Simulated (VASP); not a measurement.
A run of VASP 6.6.1:

Contents of INCAR:

```
PREC = Accurate
ENCUT = 520
EDIFF = 1E-6
ISMEAR = 1
SIGMA = 0.1
LREAL = Auto
LASPH = T
NELM = 100
ALGO = Normal
ISIF = 2
LWAVE = F
LCHARG = F
GGA = PE
NBANDS = 74
```

The input KPOINTS:

```
regular mesh
0
Gamma
  4 4 4
```

File POSCAR:

```
Hf8HN8
1.0
    0.0000000000      4.5478633500      4.5478633500
    4.5478633500      0.0000000000      4.5478633500
    4.5478633500      4.5478633500      0.0000000000
Hf N H
8 8 1
Direct
    0.0043037793      0.0026005619     -0.0099229015
    0.0043231290      0.0025889080      0.5008475024
    0.0021394662      0.5006317967     -0.0024028866
    0.0019401418      0.5033501062      0.4963054794
    0.5017536422      0.0005837906     -0.0022100488
    0.5028894503      0.0013051184      0.4968697004
    0.5005471415      0.5003118662     -0.0047705919
    0.5006246505      0.5002968042      0.5017256070
    0.2528569817      0.2518661868      0.2484175344
    0.2528411501      0.2519044465      0.7447459915
    0.2883470542      0.7271909346      0.2411686358
    0.2530416838      0.7522552321      0.7462609887
    0.7281450090      0.2865481875      0.2415567302
    0.7537561567      0.2518998290      0.7461211428
    0.7488235107      0.7481834299      0.2479533603
    0.7488302172      0.7481281292      0.7529899728
   -0.0599570565     -0.0635237864      0.3106268573
```

Potentials or basis: VASP PAW PBE potentials, release 64 (Hf_pv, N, H).

The run is started by

```bash
$ cat potpaw_PBE.64/Hf_pv/POTCAR potpaw_PBE.64/N/POTCAR potpaw_PBE.64/H/POTCAR > POTCAR
$ mpirun -np 1 vasp_std > vasp.out
```

Hardware: 1 thread of Oxide Virtual Turin-like Processor, with other jobs on the host.

Task: How long does it take, and how much memory?

Result: Run time: 28 min on 1 thread of Oxide Virtual Turin-like Processor, on a shared host, peak memory 0.48 GiB. Counts: scf iterations 14, k points 36.
